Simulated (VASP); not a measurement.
A run of VASP 6.6.1 is set up as follows.

INCAR

```
SYSTEM = SnO
PREC = Accurate
ENCUT = 520
EDIFF = 1E-6
ISMEAR = 0
SIGMA = 0.02
LREAL = .FALSE.
LASPH = .TRUE.
NELM = 60
ALGO = Normal
ISIF = 2
LWAVE = .FALSE.
LCHARG = .TRUE.
GGA = PE
LELF = .TRUE.
LVHAR = .TRUE.
NBANDS = 28
```

KPOINTS

```
Automatic mesh
0
G
  10 10 8
  0 0 0
```

POSCAR

```
SnO
1.0
    3.8678729361      0.0000000000      0.0000000000
    0.0000000000      3.8678729361      0.0000000000
    0.0000000000      0.0000000000      5.0775037513
Sn O
2 2
Direct
    0.5000000000      0.0000000000      0.7716521254
    0.0000000000      0.5000000000      0.2283478746
    0.0000000000      0.0000000000      0.0000000000
    0.5000000000      0.5000000000      0.0000000000
```

Potentials or basis: VASP PAW PBE potentials, release 64 (Sn_d, O).

Run with:

```console
$ cat potpaw_PBE.64/Sn_d/POTCAR potpaw_PBE.64/O/POTCAR > POTCAR
$ mpirun -np 1 vasp_std > vasp.out
```

Q: What does it give for the pressure?

A: 0.2 GPa.

Q: What does it give for the largest force?

A: 0.077 eV/Å.

Q: Predict the band gap on the k mesh.

A: 0.52 eV (least direct gap 1.90 eV).

Forces on the atoms (eV/Å):
```
Sn   0.000  0.000 -0.077
Sn   0.000  0.000  0.077
O    0.000  0.000  0.000
O    0.000  0.000  0.000
```

Caveat: semilocal functionals underestimate gaps, and a narrow one can read as zero; spin-orbit coupling is left out, which moves the levels of the heavy elements. A k mesh can miss the band edges.

Run time: a run of the PBE single point behind this (4 atoms in its input) took 3.4 min on one MPI rank of Intel Xeon Platinum 8259CL (Skylake/Cascade Lake). The host was shared with other jobs.
